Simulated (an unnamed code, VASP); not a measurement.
Two plane-wave programs on SiN

```
CELL_PARAMETERS angstrom
0.00000 1.80881 1.80881
1.80881 0.00000 1.80881
1.80881 1.80881 0.00000
ATOMIC_POSITIONS crystal
Si 0.00000 0.00000 0.00000
N 0.50000 0.50000 0.50000
```

Alike in both runs: task single point; functional PBEsol; k mesh 8 × 8 × 8; occupations gaussian, width 0.1 eV; collinear spin.

|  | VASP | unnamed code |
| --- | --- | --- |
| version | VASP 6.6.1 | unnamed code |
| potentials or method | VASP PAW PBE potentials, release 64 (Si, N) | scalar-relativistic, plane waves, PAW |
| plane-wave cutoff (eV) | 600 | 420 |
| valence electrons in the cell | 9 | 9 |

|  | VASP | unnamed code | unnamed code less VASP |
| --- | --- | --- | --- |
| gap on the k mesh at the Fermi level (eV) | none | none | - |
| net moment per atom (μB) | 0.00 | 0.00 | 0.000 |

VASP's potentials were made for PBE, not for PBEsol. A gap of «none» marks a metal or a gap that the smearing closes. With one functional, cell and mesh, what is left measures potentials, basis and numerics. The unnamed code's warnings: seeded moment not kept.

The k mesh is coarse, so the values compare programs but aren't converged.

How long it took:

- unnamed code: 0.66 s of wall time on 2 threads of an Arm Neoverse V2, started by `dft run input.yaml --threads 2 --pin off --max-ram 6144MiB --backend cpu --events-out ev --progress --plain --runs-dir out`.

Each run was timed once on a shared host, so it is rough. A run may also have computed things that aren't shown. The unnamed code was a development build. These times show the scale of the cost.
